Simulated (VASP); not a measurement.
# Co (Fm-3m) in VASP: single point with r2SCAN

Aim: the single point of Co with r2SCAN.

Everything below comes from runs of VASP 6.6.1. Logs are shortened: lines on timing, memory, paths and dates and some standing lists are left out, and cuts for length are marked.

## Step 1: The cell of the first run

It takes space group Fm-3m (No. 225, cubic). Conventional cell: a = 3.512 Å, b = 3.512 Å, c = 3.512 Å, α = 90.00°, β = 90.00°, γ = 90.00°. Within 3.3 Å of Co (site symmetry m-3m) lie 12 Co at 2.48 Å.

This isn't the form of Co at room conditions, which is hcp.

## Step 2: Single point, r2SCAN, collinear spin, ferromagnetic start

Input file POSCAR:

```
Co
1.0
    0.0000000000      1.7562193677      1.7562193677
    1.7562193677      0.0000000000      1.7562193677
    1.7562193677      1.7562193677      0.0000000000
Co
1
Direct
    0.0000000000      0.0000000000      0.0000000000
```

Input file INCAR.step1:

```
SYSTEM = Co
PREC = Accurate
ENCUT = 520
ISMEAR = 0
SIGMA = 0.1
LREAL = .False.
LASPH = .True.
NELM = 150
ISPIN = 2
MAGMOM = 2.08
LMAXMIX = 4
NBANDS = 14
GGA = PE
ALGO = Normal
EDIFF = 1E-4
LWAVE = .True.
LCHARG = .False.
```

Input file INCAR.step2:

```
SYSTEM = Co
PREC = Accurate
ENCUT = 520
EDIFF = 1E-7
ISMEAR = 0
SIGMA = 0.1
LREAL = .False.
LASPH = .True.
NELM = 150
ALGO = Normal
ISIF = 2
LWAVE = .False.
LCHARG = .False.
ISPIN = 2
MAGMOM = 2.08
LORBIT = 11
LMAXMIX = 4
METAGGA = R2SCAN
LMIXTAU = .True.
NBANDS = 14
ISTART = 1
```

Input file KPOINTS:

```
regular mesh
0
Gamma
  26 26 26
  0 0 0
```

Potentials or basis: VASP PAW PBE potentials, release 64 (Co).

Launch:

```sh
> cat potpaw_PBE.64/Co/POTCAR > POTCAR
> cp INCAR.step1 INCAR
> mpirun -np 1 vasp_std > vasp.out
> cp INCAR.step2 INCAR
> mpirun -np 1 vasp_std > vasp.out
```

OUTCAR:

```text
SYSTEM = Co
   PREC = Accurate
   ENCUT = 520
   EDIFF = 1E-7
   ISMEAR = 0
   LREAL = .False.
   LASPH = .True.
   NELM = 150
   ISIF = 2
   ISPIN = 2
   LORBIT = 11
   METAGGA = R2SCAN
   ISTART = 1

 ion  position               nearest neighbor table
   1  0.000  0.000  0.000-

  LATTYP: Found a face centered cubic cell.
 ALAT       =     3.5124387354

  Lattice vectors:

 A1 = (   0.0000000000,   1.7562193677,   1.7562193677)
 A2 = (   1.7562193677,   0.0000000000,   1.7562193677)
 A3 = (   1.7562193677,   1.7562193677,   0.0000000000)

Analysis of symmetry for initial positions (statically):
=====================================================================
 Subroutine PRICEL returns:
 Original cell was already a primitive cell.

 Routine SETGRP: Setting up the symmetry group for a
 face centered cubic supercell.

 Subroutine GETGRP returns: Found 48 space group operations
 (whereof 48 operations were pure point group operations)
 out of a pool of 48 trial point group operations.

The static configuration has the point symmetry O_h .

Analysis of symmetry for dynamics (positions and initial velocities):
=====================================================================
 Subroutine PRICEL returns:
 Original cell was already a primitive cell.

 Routine SETGRP: Setting up the symmetry group for a
 face centered cubic supercell.

 Subroutine GETGRP returns: Found 48 space group operations
 (whereof 48 operations were pure point group operations)
 out of a pool of 48 trial point group operations.

The dynamic configuration has the point symmetry O_h .

Analysis of structural, dynamic, and magnetic symmetry:
=====================================================================
 Subroutine PRICEL returns:
 Original cell was already a primitive cell.

 Routine SETGRP: Setting up the symmetry group for a
 face centered cubic supercell.

 Subroutine GETGRP returns: Found 48 space group operations
 (whereof 48 operations were pure point group operations)
 out of a pool of 48 trial point group operations.

The overall configuration has the point symmetry O_h .

 Subroutine INISYM returns: Found 48 space group operations
 (whereof 48 operations are pure point group operations),
 and found     1 'primitive' translations

----------------------------------------------------------------------------------------

                                     Primitive cell

  volume of cell :      10.8334

  direct lattice vectors                    reciprocal lattice vectors
     0.000000000  1.756219368  1.756219368    -0.284702475  0.284702475  0.284702475
     1.756219368  0.000000000  1.756219368     0.284702475 -0.284702475  0.284702475
     1.756219368  1.756219368  0.000000000     0.284702475  0.284702475 -0.284702475

  length of vectors
     2.483669248  2.483669248  2.483669248     0.493119151  0.493119151  0.493119151

  position of ions in fractional coordinates (direct lattice)
     0.000000000  0.000000000  0.000000000

  ion indices of the primitive-cell ions
   primitive index   ion index
                 1           1

----------------------------------------------------------------------------------------

 KPOINTS: regular mesh

Automatic generation of k-mesh.
 Grid dimensions read from file:
 generate k-points for:   26   26   26

 Generating k-lattice:

  Cartesian coordinates                     Fractional coordinates (reciprocal lattice)
    -0.010950095  0.010950095  0.010950095     0.038461538  0.000000000  0.000000000
     0.010950095 -0.010950095  0.010950095     0.000000000  0.038461538  0.000000000
     0.010950095  0.010950095 -0.010950095     0.000000000  0.000000000  0.038461538

  Length of vectors
     0.018966121  0.018966121  0.018966121

  Shift w.r.t. Gamma in fractional coordinates (k-lattice)
     0.000000000  0.000000000  0.000000000

 Subroutine IBZKPT returns following result:
 ===========================================

 Found    511 irreducible k-points:

 Following reciprocal coordinates:
            Coordinates               Weight
  0.000000  0.000000  0.000000      1.000000
  0.038462  0.000000  0.000000      8.000000
  0.076923  0.000000  0.000000      8.000000
  0.115385  0.000000  0.000000      8.000000
  0.153846  0.000000  0.000000      8.000000
  0.192308  0.000000  0.000000      8.000000
[... 16 lines left out ...]
  0.346154  0.038462  0.000000     24.000000
  0.384615  0.038462  0.000000     24.000000
 [... further k-points ...]
   k-points           NKPTS =    511   k-points in BZ     NKDIM =    511   number of bands    NBANDS=     14
   number of dos      NEDOS =    301   number of ions     NIONS =      1
   total plane-waves  NPLWV =   5832
   dimension x,y,z NGX =    18 NGY =   18 NGZ =   18
   dimension x,y,z NGXF=    36 NGYF=   36 NGZF=   36
   ions per type =               1
   NGX,Y,Z   is equivalent  to a cutoff of  12.05, 12.05, 12.05 a.u.
   NGXF,Y,Z  is equivalent  to a cutoff of  24.10, 24.10, 24.10 a.u.
 SYSTEM =  Co
   PREC   = accura    normal or accurate (medium, high low for compatibility)
   ISTART =      1    job   : 0-new  1-cont  2-samecut
   ICHARG =      0    charge: 1-file 2-atom 10-const
   ISPIN  =      2    spin polarized calculation?
   LNONCOLLINEAR =      F non collinear calculations
   LSORBIT =      F    spin-orbit coupling
   LASPH  =      T    aspherical Exc in radial PAW
   ENCUT  =  520.0 eV  38.22 Ry    6.18 a.u.   4.62  4.62  4.62*2*pi/ulx,y,z
   NELM   =    150;   NELMIN=  2; NELMDL=  0     # of ELM steps
   EDIFF  = 0.1E-06   stopping-criterion for ELM
   LREAL  =      F    real-space projection
   EDIFFG = 0.1E-05   stopping-criterion for IOM
   NSW    =      0    number of steps for IOM
   IBRION =     -1    ionic relax: 0-MD 1-quasi-New 2-CG
   NFREE  =      0    steps in history (QN), initial steepest desc. (CG)
   ISIF   =      2    stress and relaxation
   ISYM   =      2    0-nonsym 1-usesym 2-fastsym
   POTIM  = 0.5000    time-step for ionic-motion
   TEBEG  =    0.0;   TEEND  =   0.0 temperature during run
   PSTRESS=    0.0 pullay stress
   NELECT =       9.0000    total number of electrons
   NUPDOWN=      -1.0000    fix difference up-down
   EMIN   =  10.00;   EMAX   =-10.00  energy-range for DOS
   EFERMI =   0.00;   METHOD = LEGACY
   ISMEAR =     0;   SIGMA  =   0.10  broadening in eV -4-tet -1-fermi 0-gaus
   EFERMI_NEDOS =   21; number of points for ismear=-14 and -15
   IALGO  =     38    algorithm
   IMIX   =      4    mixing-type and parameters
     AMIX     =   0.40;   BMIX     =  1.00
     AMIX_MAG =   1.60;   BMIX_MAG =  1.00
  volume/ion in A,a.u.               =      10.83        73.11
  Fermi-wavevector in a.u.,A,eV,Ry     =   1.538982  2.908255 32.224936  2.368466
  Thomas-Fermi vector in A             =   2.645274
   LORBIT       =     11    0 simple, 1 ext, 2 COOP (PROOUT), +10 PAW based schemes
   METAGGA = R2SCAN    functional components
   LHFCALC =     F    Hartree Fock is set to
   AEXX    =    0.0000 exact exchange contribution
   IVDW    =     0    specifies the selected vdW correction
   LEPSILON=     F    determine dielectric tensor
   LRPA    =     F    only Hartree local field effects (RPA)
 spin polarized calculation
 Gauss-broadening in eV      SIGMA  =   0.10
  energy-cutoff  :      520.00
  volume of cell :       10.83
 maximum number of plane-waves:       305
   NGX =  9   NGY =  9   NGZ =  9

 number of electron       8.9999999 magnetization       1.8261108

 Free energy of the ion-electron system (eV)
  ---------------------------------------------------
  ext. energy  EPLUGINS =         0.00000000
  ---------------------------------------------------
  free energy    TOTEN  =       -13.23759960 eV

  energy without entropy =      -13.23481874  energy(sigma->0) =      -13.23620917

 E-fermi :  10.6285     XC(G=0): -14.6733

 val. band max:       10.6204976304   @ k =  -0.2692   0.2692   0.0000
 cond. band min:      10.6328328323   @ k =   0.3462   0.3077   0.0385
 fundamental gap:      0.0123352019
 Fermi energy:        10.6285073583

 spin component 1

 k-point     1 :       0.0000    0.0000    0.0000
  band No.  band energies     occupation
      1       0.9271      1.00000
      2       7.1084      1.00000
      3       7.1085      1.00000
      4       7.1085      1.00000
      5       7.7729      1.00000
      6       7.7729      1.00000
      7      34.1987      0.00000
      8      38.6893      0.00000
      9      38.6894      0.00000
     10      38.6899      0.00000
     11      41.6532      0.00000
     12      41.6532      0.00000
     13      41.6532      0.00000
     14      41.7018      0.00000
[... 375 lines left out ...]
 k-point    24 :       0.3846    0.0385    0.0000
  band No.  band energies     occupation
      1       4.5065      1.00000
      2       6.8233      1.00000
      3       6.9005      1.00000
      4       7.8187      1.00000
      5       8.7161      1.00000
      6       8.8285      1.00000
      7      19.7549      0.00000
      8      33.0204      0.00000
      9      34.9904      0.00000
     10      36.9643      0.00000
     11      39.0745      0.00000
     12      40.7096      0.00000
     13      41.6260      0.00000
     14      45.7189      0.00000

 [... further k-points ...]

 spin component 2

 k-point     1 :       0.0000    0.0000    0.0000
  band No.  band energies     occupation
      1       0.4782      1.00000
      2       9.1138      1.00000
      3       9.1139      1.00000
      4       9.1139      1.00000
      5      11.5250      0.00000
      6      11.5251      0.00000
      7      34.0450      0.00000
      8      39.7050      0.00000
      9      39.7050      0.00000
     10      39.7051      0.00000
     11      42.3565      0.00000
     12      42.3565      0.00000
     13      42.3566      0.00000
     14      44.5109      0.00000
[... 375 lines left out ...]
 k-point    24 :       0.3846    0.0385    0.0000
  band No.  band energies     occupation
      1       4.9629      1.00000
      2       8.5620      1.00000
      3       9.5318      1.00000
      4       9.5758      1.00000
      5      11.6913      0.00000
      6      11.8245      0.00000
      7      20.6372      0.00000
      8      32.8531      0.00000
      9      35.8609      0.00000
     10      37.8754      0.00000
     11      39.8985      0.00000
     12      41.5860      0.00000
     13      45.8320      0.00000
     14      50.0398      0.00000

 [... further k-points ...]

------------------------ aborting loop because EDIFF is reached ----------------------------------------

  FORCE on cell =-STRESS in cart. coord.  units (eV):
  Direction    XX          YY          ZZ          XY          YZ          ZX
  --------------------------------------------------------------------------------------
  -------------------------------------------------------------------------------------
  Total        0.0008464      0.0008464      0.0008464      0.0000000      0.0000000      0.0000000
  in kB        0.1251689      0.1251689      0.1251689      0.0000000      0.0000000      0.0000000
  external PRESSURE =       0.1251689 kB  Pullay stress =       0.0000000 kB

 VOLUME and BASIS-vectors are now :
 -----------------------------------------------------------------------------
  energy-cutoff  :      520.00
  volume of cell :       10.83
      direct lattice vectors                 reciprocal lattice vectors
     0.000000000  1.756219368  1.756219368    -0.284702475  0.284702475  0.284702475
     1.756219368  0.000000000  1.756219368     0.284702475 -0.284702475  0.284702475
     1.756219368  1.756219368  0.000000000     0.284702475  0.284702475 -0.284702475

 POSITION                                       TOTAL-FORCE (eV/Angst)
 -----------------------------------------------------------------------------------
      0.00000      0.00000      0.00000         0.000000      0.000000     -0.000000
 -----------------------------------------------------------------------------------
    total drift:                                0.000000     -0.000000     -0.000000

  FREE ENERGIE OF THE ION-ELECTRON SYSTEM (eV)
  ---------------------------------------------------
  free  energy   TOTEN  =       -13.2375995972 eV

  energy  without entropy=      -13.2348187440  energy(sigma->0) =      -13.23620917

 total charge

# of ion       s       p       d       tot
------------------------------------------
    1        0.512   0.568   7.216   8.297

 magnetization (x)

# of ion       s       p       d       tot
------------------------------------------
    1       -0.001  -0.060   1.942   1.880
```

Run time: 6.7 min. Hardware: 1 thread of Intel Xeon Platinum 8488C (Sapphire Rapids), shared host; peak memory 0.23 GiB.

Results:

| Quantity | Value |
| --- | --- |
| Free energy | -13.2376 eV |
| Pressure | 0.0 GPa |
| Net moment | 1.83 μB per cell |
| Site moments | Co +1.88 μB |
| Valence electrons inside the program's atomic spheres | Co 8.30 |

Caveat: the PAW data sets were made with another functional, which shifts forces and pressure a little.
